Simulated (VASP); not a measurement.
# Ti2CO2 in VASP: single point with PBE+D4

Aim: the single point of Ti2CO2 with PBE+D4.

Everything below comes from runs of VASP 6.6.1. Logs are shortened: lines on timing, memory, paths and dates and some standing lists are left out, and cuts for length are marked.

## Step 1: The cell of the first run

The cell holds a slab with vacuum, 5 atoms: a = 3.066 Å, b = 3.066 Å, c = 22.600 Å, α = 90.00°, β = 90.00°, γ = 120.00°.

## Step 2: Single point, PBE+D4

INCAR

```
ALGO = Normal
DIPOL = 0.5 0.5 0.569
EDIFF = 1E-6
ENCUT = 520
GGA = PE
GGA_COMPAT = F
IDIPOL = 3
ISIF = 2
ISMEAR = 0
IVDW = 13
LASPH = T
LCHARG = T
LDIPOL = T
LELF = T
LREAL = F
LVACPOTAV = T
LVHAR = T
LWAVE = F
NBANDS = 28
NELM = 120
NELMDL = -8
PREC = Accurate
SIGMA = 0.04
```

KPOINTS

```
k-points
0
Gamma
  12 12 1
```

POSCAR

```
Ti2CO2
1.0
    3.0664221244      0.0000000000      0.0000000000
   -1.5332110622      2.6555994585      0.0000000000
    0.0000000000      0.0000000000     22.6000000000
O Ti C
2 2 1
Direct
    0.0000000000      0.0000000000      0.4727668024
    0.3333333333      0.6666666667      0.6656847327
    0.3333333333      0.6666666667      0.5120758538
    0.0000000000      0.0000000000      0.6266205391
    0.6666666667      0.3333333333      0.5692455041
```

Potentials or basis: VASP PAW PBE potentials, release 64 (O, Ti_sv, C).

Launch:

```console
cat potpaw_PBE.64/O/POTCAR potpaw_PBE.64/Ti_sv/POTCAR potpaw_PBE.64/C/POTCAR > POTCAR
mpirun -np 1 vasp_std > vasp.out
```

OUTCAR:

```text
EDIFF = 1E-6
   ENCUT = 520
   GGA = PE
   ISIF = 2
   ISMEAR = 0
   IVDW = 13
   LASPH = T
   LREAL = F
   NELM = 120
   NELMDL = -8
   PREC = Accurate

 ion  position               nearest neighbor table
   1  0.000  0.000  0.473-   3 1.98   3 1.98   3 1.98
   2  0.333  0.667  0.666-   4 1.98   4 1.98   4 1.98
   3  0.333  0.667  0.512-   1 1.98   1 1.98   1 1.98   5 2.19   5 2.19   5 2.19
   4  0.000  0.000  0.627-   2 1.98   2 1.98   2 1.98   5 2.19   5 2.19   5 2.19
   5  0.667  0.333  0.569-   3 2.19   3 2.19   3 2.19   4 2.19   4 2.19   4 2.19

  LATTYP: Found a hexagonal cell.
 ALAT       =     3.0664221244
 C/A-ratio  =     7.3701529284

  Lattice vectors:

 A1 = (   3.0664221244,   0.0000000000,   0.0000000000)
 A2 = (  -1.5332110622,   2.6555994585,   0.0000000000)
 A3 = (   0.0000000000,   0.0000000000,  22.6000000000)

Analysis of symmetry for initial positions (statically):
=====================================================================
 Subroutine PRICEL returns:
 Original cell was already a primitive cell.

 Routine SETGRP: Setting up the symmetry group for a
 hexagonal supercell.

 Subroutine GETGRP returns: Found  6 space group operations
 (whereof  6 operations were pure point group operations)
 out of a pool of 24 trial point group operations.

The static configuration has the point symmetry C_3v.

Analysis of symmetry for dynamics (positions and initial velocities):
=====================================================================
 Subroutine PRICEL returns:
 Original cell was already a primitive cell.

 Routine SETGRP: Setting up the symmetry group for a
 hexagonal supercell.

 Subroutine GETGRP returns: Found  6 space group operations
 (whereof  6 operations were pure point group operations)
 out of a pool of 24 trial point group operations.

The dynamic configuration has the point symmetry C_3v.

 Subroutine INISYM returns: Found  6 space group operations
 (whereof  6 operations are pure point group operations),
 and found     1 'primitive' translations

----------------------------------------------------------------------------------------

                                     Primitive cell

  volume of cell :     184.0361

  direct lattice vectors                    reciprocal lattice vectors
     3.066422124  0.000000000  0.000000000     0.326112961  0.188281406  0.000000000
    -1.533211062  2.655599458  0.000000000     0.000000000  0.376562812  0.000000000
     0.000000000  0.000000000 22.600000000     0.000000000  0.000000000  0.044247788

  length of vectors
     3.066422124  3.066422124 22.600000000     0.376562812  0.376562812  0.044247788

  position of ions in fractional coordinates (direct lattice)
     0.000000000  0.000000000  0.472766802
     0.333333333  0.666666667  0.665684733
     0.333333333  0.666666667  0.512075854
     0.000000000  0.000000000  0.626620539
     0.666666667  0.333333333  0.569245504

  ion indices of the primitive-cell ions
   primitive index   ion index
                 1           1
                 2           2
                 3           3
                 4           4
                 5           5

----------------------------------------------------------------------------------------

 KPOINTS: k-points

Automatic generation of k-mesh.
 Grid dimensions read from file:
 generate k-points for:   12   12    1

 Generating k-lattice:

  Cartesian coordinates                     Fractional coordinates (reciprocal lattice)
     0.027176080  0.015690117  0.000000000     0.083333333  0.000000000  0.000000000
     0.000000000  0.031380234  0.000000000     0.000000000  0.083333333  0.000000000
     0.000000000  0.000000000  0.044247788     0.000000000  0.000000000  1.000000000

  Length of vectors
     0.031380234  0.031380234  0.044247788

  Shift w.r.t. Gamma in fractional coordinates (k-lattice)
     0.000000000  0.000000000  0.000000000

 Subroutine IBZKPT returns following result:
 ===========================================

 Found     19 irreducible k-points:

 Following reciprocal coordinates:
            Coordinates               Weight
  0.000000  0.000000  0.000000      1.000000
  0.083333  0.000000  0.000000      6.000000
  0.166667  0.000000  0.000000      6.000000
  0.250000  0.000000  0.000000      6.000000
  0.333333 -0.000000  0.000000      6.000000
  0.416667  0.000000  0.000000      6.000000
[... 11 lines left out ...]
  0.333333  0.250000  0.000000     12.000000
  0.333333  0.333333  0.000000      2.000000
   k-points           NKPTS =     19   k-points in BZ     NKDIM =     19   number of bands    NBANDS=     28
   number of dos      NEDOS =    301   number of ions     NIONS =      5
   total plane-waves  NPLWV =  96768
   dimension x,y,z NGX =    24 NGY =   24 NGZ =  168
   dimension x,y,z NGXF=    48 NGYF=   48 NGZF=  336
   ions per type =               2   2   1
   NGX,Y,Z   is equivalent  to a cutoff of  13.01, 13.01, 12.36 a.u.
   NGXF,Y,Z  is equivalent  to a cutoff of  26.02, 26.02, 24.72 a.u.
 SYSTEM =  unknown system
   PREC   = accura    normal or accurate (medium, high low for compatibility)
   ISTART =      0    job   : 0-new  1-cont  2-samecut
   ICHARG =      2    charge: 1-file 2-atom 10-const
   ISPIN  =      1    spin polarized calculation?
   LNONCOLLINEAR =      F non collinear calculations
   LSORBIT =      F    spin-orbit coupling
   LASPH  =      T    aspherical Exc in radial PAW
   ENCUT  =  520.0 eV  38.22 Ry    6.18 a.u.   5.70  5.70 42.02*2*pi/ulx,y,z
   NELM   =    120;   NELMIN=  2; NELMDL= -8     # of ELM steps
   EDIFF  = 0.1E-05   stopping-criterion for ELM
   LREAL  =      F    real-space projection
   EDIFFG = 0.1E-04   stopping-criterion for IOM
   NSW    =      0    number of steps for IOM
   IBRION =     -1    ionic relax: 0-MD 1-quasi-New 2-CG
   NFREE  =      0    steps in history (QN), initial steepest desc. (CG)
   ISIF   =      2    stress and relaxation
   ISYM   =      2    0-nonsym 1-usesym 2-fastsym
   POTIM  = 0.5000    time-step for ionic-motion
   TEBEG  =    0.0;   TEEND  =   0.0 temperature during run
   PSTRESS=    0.0 pullay stress
   NELECT =      40.0000    total number of electrons
   NUPDOWN=      -1.0000    fix difference up-down
   EMIN   =  10.00;   EMAX   =-10.00  energy-range for DOS
   EFERMI =   0.00;   METHOD = LEGACY
   ISMEAR =     0;   SIGMA  =   0.04  broadening in eV -4-tet -1-fermi 0-gaus
   EFERMI_NEDOS =   21; number of points for ismear=-14 and -15
   IALGO  =     38    algorithm
   IMIX   =      4    mixing-type and parameters
     AMIX     =   0.40;   BMIX     =  1.00
     AMIX_MAG =   1.60;   BMIX_MAG =  1.00
  volume/ion in A,a.u.               =      36.81       248.39
  Fermi-wavevector in a.u.,A,eV,Ry     =   0.984299  1.860056 13.181938  0.968845
  Thomas-Fermi vector in A             =   2.115522
   LORBIT       =      0    0 simple, 1 ext, 2 COOP (PROOUT), +10 PAW based schemes
   GGA     = PE    functional components
   LHFCALC =     F    Hartree Fock is set to
   AEXX    =    0.0000 exact exchange contribution
   IVDW    =    13    specifies the selected vdW correction
   LEPSILON=     F    determine dielectric tensor
   LRPA    =     F    only Hartree local field effects (RPA)
 non-spin polarized calculation
 Gauss-broadening in eV      SIGMA  =   0.04
  energy-cutoff  :      520.00
  volume of cell :      184.04
 maximum number of plane-waves:      4992
 NGX is ok and might be reduce to    24
   NGX = 11   NGY = 11   NGZ = 85

 dipolmoment           0.000000      0.000000      0.000794 electrons x Angstroem

 number of electron      39.9999994 magnetization

 dipolmoment           0.000000      0.000000     -0.002391 electrons x Angstroem

 Free energy of the ion-electron system (eV)
  ---------------------------------------------------
  ext. energy  EPLUGINS =         0.00000000
  ---------------------------------------------------
  free energy    TOTEN  =       -45.01788531 eV

  energy without entropy =      -45.01788531  energy(sigma->0) =      -45.01788531

 E-fermi :  -1.7145     XC(G=0):  -3.8606

 val. band max:       -1.9959226061   @ k =   0.0000   0.0000   0.0000
 cond. band min:      -1.5451763918   @ k =   0.5000   0.0000   0.0000
 fundamental gap:      0.4507462142
 Fermi energy:        -1.7145490873

 k-point     1 :       0.0000    0.0000    0.0000
  band No.  band energies     occupation
      1     -59.7210      2.00000
      2     -59.6914      2.00000
      3     -36.0608      2.00000
      4     -35.8719      2.00000
      5     -35.7751      2.00000
      6     -35.7751      2.00000
[... 20 lines left out ...]
     27       1.4922      0.00000
     28       1.4922      0.00000

 k-point     2 :       0.0833    0.0000    0.0000
  band No.  band energies     occupation
      1     -59.7173      2.00000
      2     -59.6884      2.00000
      3     -36.0522      2.00000
      4     -35.8779      2.00000
      5     -35.7977      2.00000
      6     -35.7821      2.00000
[... 20 lines left out ...]
     27       1.4238      0.00000
     28       1.5107      0.00000

 k-point     3 :       0.1667    0.0000    0.0000
  band No.  band energies     occupation
      1     -59.7071      2.00000
      2     -59.6802      2.00000
      3     -36.0285      2.00000
      4     -35.9214      2.00000
      5     -35.8657      2.00000
      6     -35.8221      2.00000
[... 20 lines left out ...]
     27       1.4528      0.00000
     28       1.5235      0.00000

 k-point     4 :       0.2500    0.0000    0.0000
  band No.  band energies     occupation
      1     -59.6929      2.00000
      2     -59.6690      2.00000
      3     -36.0182      2.00000
      4     -35.9974      2.00000
      5     -35.9664      2.00000
      6     -35.8289      2.00000
[... 20 lines left out ...]
     27       1.4828      0.00000
     28       1.9072      0.00000

 k-point     5 :       0.3333   -0.0000    0.0000
  band No.  band energies     occupation
      1     -59.6786      2.00000
      2     -59.6581      2.00000
      3     -36.1205      2.00000
      4     -36.0768      2.00000
      5     -35.9529      2.00000
      6     -35.8498      2.00000
[... 20 lines left out ...]
     27       1.4222      0.00000
     28       2.4527      0.00000

 k-point     6 :       0.4167    0.0000    0.0000
  band No.  band energies     occupation
      1     -59.6678      2.00000
      2     -59.6503      2.00000
      3     -36.1963      2.00000
      4     -36.1506      2.00000
      5     -35.9211      2.00000
      6     -35.8673      2.00000
[... 308 lines left out ...]
      5     -35.9445      2.00000
      6     -35.9039      2.00000
[... 20 lines left out ...]
     27       1.4413      0.00000
     28       2.4294      0.00000

 k-point    17 :       0.2500    0.2500    0.0000
  band No.  band energies     occupation
      1     -59.6638      2.00000
      2     -59.6475      2.00000
      3     -36.1334      2.00000
      4     -36.1177      2.00000
      5     -35.9539      2.00000
      6     -35.9154      2.00000
[... 20 lines left out ...]
     27       1.4982      0.00000
     28       2.6403      0.00000

 k-point    18 :       0.3333    0.2500    0.0000
  band No.  band energies     occupation
      1     -59.6583      2.00000
      2     -59.6437      2.00000
      3     -36.1434      2.00000
      4     -36.1193      2.00000
      5     -35.9992      2.00000
      6     -35.9492      2.00000
[... 20 lines left out ...]
     27       1.6286      0.00000
     28       2.4014      0.00000

 k-point    19 :       0.3333    0.3333    0.0000
  band No.  band energies     occupation
      1     -59.6562      2.00000
      2     -59.6424      2.00000
      3     -36.1161      2.00000
      4     -36.1005      2.00000
      5     -36.0462      2.00000
      6     -35.9828      2.00000
[... 20 lines left out ...]
     27       2.0113      0.00000
     28       2.0323      0.00000

------------------------ aborting loop because EDIFF is reached ----------------------------------------

  DFT-D4 for vdW energy calculation

  Edisp (eV):   -0.85691

  FORCE on cell =-STRESS in cart. coord.  units (eV):
  Direction    XX          YY          ZZ          XY          YZ          ZX
  --------------------------------------------------------------------------------------
  -------------------------------------------------------------------------------------
  Total      -2.77309    -2.77309     0.06282     0.00000    -0.00000     0.00000
  in kB     -24.14187   -24.14187     0.54693     0.00000    -0.00000     0.00000
  external pressure =      -15.91 kB  Pullay stress =        0.00 kB

 VOLUME and BASIS-vectors are now :
 -----------------------------------------------------------------------------
  energy-cutoff  :      520.00
  volume of cell :      184.04
      direct lattice vectors                 reciprocal lattice vectors
     3.066422124  0.000000000  0.000000000     0.326112961  0.188281406  0.000000000
    -1.533211062  2.655599458  0.000000000     0.000000000  0.376562812  0.000000000
     0.000000000  0.000000000 22.600000000     0.000000000  0.000000000  0.044247788

 POSITION                                       TOTAL-FORCE (eV/Angst)
 -----------------------------------------------------------------------------------
      0.00000      0.00000     10.68453        -0.000000     -0.000000      0.034809
     -0.00000      1.77040     15.04447         0.000000      0.000000      0.034232
     -0.00000      1.77040     11.57291        -0.000000      0.000000     -0.098282
      0.00000      0.00000     14.16162         0.000000      0.000000     -0.008541
      1.53321      0.88520     12.86495        -0.000000      0.000000      0.037781
 -----------------------------------------------------------------------------------
    total drift:                                0.000001     -0.000000     -0.001597

  FREE ENERGIE OF THE ION-ELECTRON SYSTEM (eV)
  ---------------------------------------------------
  free  energy   TOTEN  =       -45.8747998521 eV

  energy  without entropy=      -45.8747998521  energy(sigma->0) =      -45.87479985

 vacuum level on the upper side and lower side of the slab         3.774         3.827
```

It took 5.5 min on 1 thread of Intel Xeon (Emerald Rapids), shared host; peak memory 0.34 GiB.

Results:

| Item | Value |
| --- | --- |
| Free energy | -45.8748 eV |
| Largest force | 0.098 eV/Å |
| Band gap on the k mesh | 0.45 eV (least direct gap 0.62 eV) |
| Dispersion energy per atom | -0.171 eV |

Forces on the atoms (eV/Å):
```
O    0.000  0.000  0.035
O    0.000  0.000  0.034
Ti   0.000  0.000 -0.098
Ti   0.000  0.000 -0.009
C    0.000  0.000  0.038
```
